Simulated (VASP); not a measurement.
# Ge6Pd (P-31m) in VASP: single point with PBE

Aim: the single point of Ge6Pd with PBE.

Program: VASP 6.6.1. These are calculated values, not measurements. Logs are shortened: lines on timing, memory, paths and dates and some standing lists are left out, and cuts for length are marked.

## 1. The cell of the first run

The structure is trigonal, space group P-31m (No. 162). Conventional cell: a = 5.318 Å, b = 5.318 Å, c = 5.553 Å, α = 90.00°, β = 90.00°, γ = 120.00°. Within 4.1 Å of Ge (site symmetry m) lie 2 Pd at 2.56 to 3.72 Å and 14 Ge at 2.66 to 4.05 Å. Within 3.4 Å of Pd (site symmetry -3m) lie 6 Ge at 2.56 Å.

The cell was generated, and may not be a known phase.

## 2. Single point, PBE

INCAR

```
  PREC = Accurate
  ENCUT = 500
  EDIFF = 1E-6
  ISMEAR = 0
  SIGMA = 0.2
  LREAL = F
  LASPH = T
  NELM = 120
  ALGO = Normal
  ISIF = 2
  LWAVE = F
  LCHARG = F
  GGA = PE
  NBANDS = 56
  GGA_COMPAT = F
```

KPOINTS

```
regular mesh
0
Gamma
  3 3 3
```

POSCAR

```
Ge6Pd
1.0
    5.3176051981      0.0000000027      0.0000000000
   -2.6588026014      4.6051811875      0.0000000000
    0.0000000000      0.0000000000      5.5525731441
Ge Pd
6 1
Direct
    0.6286133194      0.6286133194      0.2945338769
    0.0000000000      0.6286133194      0.7054661231
    0.6286133194      0.0000000000      0.7054661231
    0.3713866806      0.3713866806      0.7054661231
    0.0000000000      0.3713866806      0.2945338769
    0.3713866806      0.0000000000      0.2945338769
    0.0000000000      0.0000000000      0.0000000000
```

Potentials or basis: VASP PAW PBE potentials, release 64 (Ge_d, Pd).

On the command line:

```bash
$ cat potpaw_PBE.64/Ge_d/POTCAR potpaw_PBE.64/Pd/POTCAR > POTCAR
$ mpirun -np 1 vasp_std > vasp.out
```

OUTCAR:

```text
PREC = Accurate
   ENCUT = 500
   EDIFF = 1E-6
   ISMEAR = 0
   LREAL = F
   LASPH = T
   NELM = 120
   ISIF = 2
   GGA = PE

 ion  position               nearest neighbor table
   1  0.629  0.629  0.295-   7 2.56   4 2.66   5 2.91   6 2.91   5 2.91   6 2.91
   2  0.000  0.629  0.705-   7 2.56   5 2.66   3 2.91   4 2.91   3 2.91   4 2.91
   3  0.629  0.000  0.705-   7 2.56   6 2.66   2 2.91   2 2.91   4 2.91   4 2.91
   4  0.371  0.371  0.705-   7 2.56   1 2.66   2 2.91   3 2.91   2 2.91   3 2.91
   5  0.000  0.371  0.295-   7 2.56   2 2.66   6 2.91   1 2.91   6 2.91   1 2.91
   6  0.371  0.000  0.295-   7 2.56   3 2.66   5 2.91   5 2.91   1 2.91   1 2.91
   7  0.000  0.000  0.000-   1 2.56   4 2.56   3 2.56   6 2.56   5 2.56   2 2.56

  LATTYP: Found a hexagonal cell.
 ALAT       =     5.3176051981
 C/A-ratio  =     1.0441867979

  Lattice vectors:

 A1 = (   5.3176051981,   0.0000000027,   0.0000000000)
 A2 = (  -2.6588026014,   4.6051811875,   0.0000000000)
 A3 = (   0.0000000000,   0.0000000000,   5.5525731441)

Analysis of symmetry for initial positions (statically):
=====================================================================
 Subroutine PRICEL returns:
 Original cell was already a primitive cell.

 Routine SETGRP: Setting up the symmetry group for a
 hexagonal supercell.

 Subroutine GETGRP returns: Found 12 space group operations
 (whereof 12 operations were pure point group operations)
 out of a pool of 24 trial point group operations.

The static configuration has the point symmetry D_3d.

Analysis of symmetry for dynamics (positions and initial velocities):
=====================================================================
 Subroutine PRICEL returns:
 Original cell was already a primitive cell.

 Routine SETGRP: Setting up the symmetry group for a
 hexagonal supercell.

 Subroutine GETGRP returns: Found 12 space group operations
 (whereof 12 operations were pure point group operations)
 out of a pool of 24 trial point group operations.

The dynamic configuration has the point symmetry D_3d.

 Subroutine INISYM returns: Found 12 space group operations
 (whereof 12 operations are pure point group operations),
 and found     1 'primitive' translations

----------------------------------------------------------------------------------------

                                     Primitive cell

  volume of cell :     135.9744

  direct lattice vectors                    reciprocal lattice vectors
     5.317605198  0.000000003  0.000000000     0.188054578  0.108573361  0.000000000
    -2.658802601  4.605181188  0.000000000    -0.000000000  0.217146722  0.000000000
     0.000000000  0.000000000  5.552573144     0.000000000  0.000000000  0.180096682

  length of vectors
     5.317605198  5.317605198  5.552573144     0.217146722  0.217146722  0.180096682

  position of ions in fractional coordinates (direct lattice)
     0.628613319  0.628613319  0.294533877
     0.000000000  0.628613319  0.705466123
     0.628613319  0.000000000  0.705466123
     0.371386681  0.371386681  0.705466123
     0.000000000  0.371386681  0.294533877
     0.371386681  0.000000000  0.294533877
     0.000000000  0.000000000  0.000000000

  ion indices of the primitive-cell ions
   primitive index   ion index
                 1           1
                 2           2
                 3           3
                 4           4
                 5           5
                 6           6
                 7           7

----------------------------------------------------------------------------------------

 KPOINTS: regular mesh

Automatic generation of k-mesh.
 Grid dimensions read from file:
 generate k-points for:    3    3    3

 Generating k-lattice:

  Cartesian coordinates                     Fractional coordinates (reciprocal lattice)
     0.062684859  0.036191120  0.000000000     0.333333333  0.000000000  0.000000000
    -0.000000000  0.072382241  0.000000000    -0.000000000  0.333333333  0.000000000
     0.000000000  0.000000000  0.060032227     0.000000000  0.000000000  0.333333333

  Length of vectors
     0.072382241  0.072382241  0.060032227

  Shift w.r.t. Gamma in fractional coordinates (k-lattice)
     0.000000000  0.000000000  0.000000000

 Subroutine IBZKPT returns following result:
 ===========================================

 Found      7 irreducible k-points:

 Following reciprocal coordinates:
            Coordinates               Weight
  0.000000  0.000000  0.000000      1.000000
  0.333333  0.000000  0.000000      6.000000
  0.333333  0.333333  0.000000      2.000000
  0.000000  0.000000  0.333333      2.000000
  0.333333  0.000000  0.333333     12.000000
  0.333333  0.333333  0.333333      2.000000
 -0.333333 -0.333333  0.333333      2.000000
   k-points           NKPTS =      7   k-points in BZ     NKDIM =      7   number of bands    NBANDS=     56
   number of dos      NEDOS =    301   number of ions     NIONS =      7
   total plane-waves  NPLWV =  64000
   dimension x,y,z NGX =    40 NGY =   40 NGZ =   40
   dimension x,y,z NGXF=    80 NGYF=   80 NGZF=   80
   ions per type =               6   1
   NGX,Y,Z   is equivalent  to a cutoff of  12.51, 12.51, 11.98 a.u.
   NGXF,Y,Z  is equivalent  to a cutoff of  25.01, 25.01, 23.95 a.u.
 SYSTEM =  unknown system
   PREC   = accura    normal or accurate (medium, high low for compatibility)
   ISTART =      0    job   : 0-new  1-cont  2-samecut
   ICHARG =      2    charge: 1-file 2-atom 10-const
   ISPIN  =      1    spin polarized calculation?
   LNONCOLLINEAR =      F non collinear calculations
   LSORBIT =      F    spin-orbit coupling
   LASPH  =      T    aspherical Exc in radial PAW
   ENCUT  =  500.0 eV  36.75 Ry    6.06 a.u.   9.70  9.70 10.12*2*pi/ulx,y,z
   NELM   =    120;   NELMIN=  2; NELMDL= -5     # of ELM steps
   EDIFF  = 0.1E-05   stopping-criterion for ELM
   LREAL  =      F    real-space projection
   EDIFFG = 0.1E-04   stopping-criterion for IOM
   NSW    =      0    number of steps for IOM
   IBRION =     -1    ionic relax: 0-MD 1-quasi-New 2-CG
   NFREE  =      0    steps in history (QN), initial steepest desc. (CG)
   ISIF   =      2    stress and relaxation
   ISYM   =      2    0-nonsym 1-usesym 2-fastsym
   POTIM  = 0.5000    time-step for ionic-motion
   TEBEG  =    0.0;   TEEND  =   0.0 temperature during run
   PSTRESS=    0.0 pullay stress
   NELECT =      94.0000    total number of electrons
   NUPDOWN=      -1.0000    fix difference up-down
   EMIN   =  10.00;   EMAX   =-10.00  energy-range for DOS
   EFERMI =   0.00;   METHOD = LEGACY
   ISMEAR =     0;   SIGMA  =   0.20  broadening in eV -4-tet -1-fermi 0-gaus
   EFERMI_NEDOS =   21; number of points for ismear=-14 and -15
   IALGO  =     38    algorithm
   IMIX   =      4    mixing-type and parameters
     AMIX     =   0.40;   BMIX     =  1.00
     AMIX_MAG =   1.60;   BMIX_MAG =  1.00
  volume/ion in A,a.u.               =      19.42       131.09
  Fermi-wavevector in a.u.,A,eV,Ry     =   1.447544  2.735461 28.509422  2.095383
  Thomas-Fermi vector in A             =   2.565487
   LORBIT       =      0    0 simple, 1 ext, 2 COOP (PROOUT), +10 PAW based schemes
   GGA     = PE    functional components
   LHFCALC =     F    Hartree Fock is set to
   AEXX    =    0.0000 exact exchange contribution
   IVDW    =     0    specifies the selected vdW correction
   LEPSILON=     F    determine dielectric tensor
   LRPA    =     F    only Hartree local field effects (RPA)
 non-spin polarized calculation
 Gauss-broadening in eV      SIGMA  =   0.20
  energy-cutoff  :      500.00
  volume of cell :      135.97
 maximum number of plane-waves:      3456
   NGX = 19   NGY = 19   NGZ = 21

 number of electron      93.9999959 magnetization

 Free energy of the ion-electron system (eV)
  ---------------------------------------------------
  ext. energy  EPLUGINS =         0.00000000
  ---------------------------------------------------
  free energy    TOTEN  =       -31.58110171 eV

  energy without entropy =      -31.50995321  energy(sigma->0) =      -31.54552746

 E-fermi :   6.4541     XC(G=0): -11.1095

 val. band max:        6.4019565776   @ k =  -0.3333  -0.3333   0.3333
 cond. band min:       6.5665921810   @ k =   0.3333   0.0000   0.3333
 fundamental gap:      0.1646356034
 Fermi energy:         6.4540873349

 k-point     1 :       0.0000    0.0000    0.0000
  band No.  band energies     occupation
      1     -18.2734      2.00000
      2     -18.2728      2.00000
      3     -18.2653      2.00000
      4     -18.2653      2.00000
      5     -18.2612      2.00000
      6     -18.2612      2.00000
[... 48 lines left out ...]
     55      11.1579      0.00000
     56      12.0566      0.00000

 k-point     2 :       0.3333    0.0000    0.0000
  band No.  band energies     occupation
      1     -18.2931      2.00000
      2     -18.2805      2.00000
      3     -18.2759      2.00000
      4     -18.2673      2.00000
      5     -18.2660      2.00000
      6     -18.2622      2.00000
[... 48 lines left out ...]
     55      10.9893      0.00000
     56      11.5229      0.00000

 k-point     3 :       0.3333    0.3333    0.0000
  band No.  band energies     occupation
      1     -18.2993      2.00000
      2     -18.2993      2.00000
      3     -18.2760      2.00000
      4     -18.2739      2.00000
      5     -18.2739      2.00000
      6     -18.2594      2.00000
[... 48 lines left out ...]
     55      11.3055      0.00000
     56      11.3055      0.00000

 k-point     4 :       0.0000    0.0000    0.3333
  band No.  band energies     occupation
      1     -18.2703      2.00000
      2     -18.2689      2.00000
      3     -18.2652      2.00000
      4     -18.2652      2.00000
      5     -18.2634      2.00000
      6     -18.2634      2.00000
[... 48 lines left out ...]
     55      11.1959      0.00000
     56      13.1707      0.00000

 k-point     5 :       0.3333    0.0000    0.3333
  band No.  band energies     occupation
      1     -18.2919      2.00000
      2     -18.2800      2.00000
      3     -18.2774      2.00000
      4     -18.2691      2.00000
      5     -18.2660      2.00000
      6     -18.2630      2.00000
[... 48 lines left out ...]
     55      10.3807      0.00000
     56      10.6352      0.00000

 k-point     6 :       0.3333    0.3333    0.3333
  band No.  band energies     occupation
      1     -18.2994      2.00000
      2     -18.2994      2.00000
      3     -18.2758      2.00000
      4     -18.2753      2.00000
      5     -18.2753      2.00000
      6     -18.2611      2.00000
[... 48 lines left out ...]
     55      10.7559      0.00000
     56      11.0212      0.00000

 k-point     7 :      -0.3333   -0.3333    0.3333
  band No.  band energies     occupation
      1     -18.2990      2.00000
      2     -18.2990      2.00000
      3     -18.2771      2.00000
      4     -18.2747      2.00000
      5     -18.2747      2.00000
      6     -18.2607      2.00000
[... 48 lines left out ...]
     55      10.3934      0.00000
     56      11.0838      0.00000

------------------------ aborting loop because EDIFF is reached ----------------------------------------

  FORCE on cell =-STRESS in cart. coord.  units (eV):
  Direction    XX          YY          ZZ          XY          YZ          ZX
  --------------------------------------------------------------------------------------
  -------------------------------------------------------------------------------------
  Total       -0.2511254     -0.2511254      0.4433799      0.0000000     -0.0000000      0.0000000
  in kB       -2.9589938     -2.9589938      5.2243171      0.0000000     -0.0000000      0.0000000
  external PRESSURE =      -0.2312235 kB  Pullay stress =       0.0000000 kB

 VOLUME and BASIS-vectors are now :
 -----------------------------------------------------------------------------
  energy-cutoff  :      500.00
  volume of cell :      135.97
      direct lattice vectors                 reciprocal lattice vectors
     5.317605198  0.000000003  0.000000000     0.188054578  0.108573361  0.000000000
    -2.658802601  4.605181188  0.000000000    -0.000000000  0.217146722  0.000000000
     0.000000000  0.000000000  5.552573144     0.000000000  0.000000000  0.180096682

 POSITION                                       TOTAL-FORCE (eV/Angst)
 -----------------------------------------------------------------------------------
      1.67136      2.89488      1.63542         0.005997      0.010387      0.009869
     -1.67136      2.89488      3.91715        -0.005997      0.010387     -0.009869
      3.34272      0.00000      3.91715         0.011994      0.000000     -0.009869
      0.98744      1.71030      3.91715        -0.005997     -0.010387     -0.009869
     -0.98744      1.71030      1.63542         0.005997     -0.010387      0.009869
      1.97489      0.00000      1.63542        -0.011994     -0.000000      0.009869
      0.00000      0.00000      0.00000        -0.000000     -0.000000      0.000000
 -----------------------------------------------------------------------------------
    total drift:                                0.000000     -0.000000      0.000000

  FREE ENERGIE OF THE ION-ELECTRON SYSTEM (eV)
  ---------------------------------------------------
  free  energy   TOTEN  =       -31.5811017142 eV

  energy  without entropy=      -31.5099532120  energy(sigma->0) =      -31.54552746
```

It took 68 s on 1 thread of Intel Xeon (Emerald Rapids), shared host; peak memory 0.26 GiB.

What came out:

* Free energy: -31.5811 eV
* Pressure: 0.0 GPa
* Largest force: 0.016 eV/Å
* Band gap on the k mesh: zero (bands 47 and 48 overlap by 1.38 eV)

Forces on the atoms (eV/Å):
```
Ge   0.006  0.010  0.010
Ge  -0.006  0.010 -0.010
Ge   0.012  0.000 -0.010
Ge  -0.006 -0.010 -0.010
Ge   0.006 -0.010  0.010
Ge  -0.012  0.000  0.010
Pd   0.000  0.000  0.000
```

Levels at points of the mesh, in eV from the Fermi level:
| k point | band 45 | band 46 | band 47 | band 48 | band 49 | band 50 |
| --- | --- | --- | --- | --- | --- | --- |
| (0.00, 0.00, 0.00) | -1.70 | -1.12 | -1.03 | 0.72 | 0.98 | 0.98 |

Caveat: the k points lie up to 0.45 Å⁻¹ apart, too coarse for converged energies and pressures of a metal.

The gap in the log of VASP goes by the Fermi energy; the results here count the filled bands.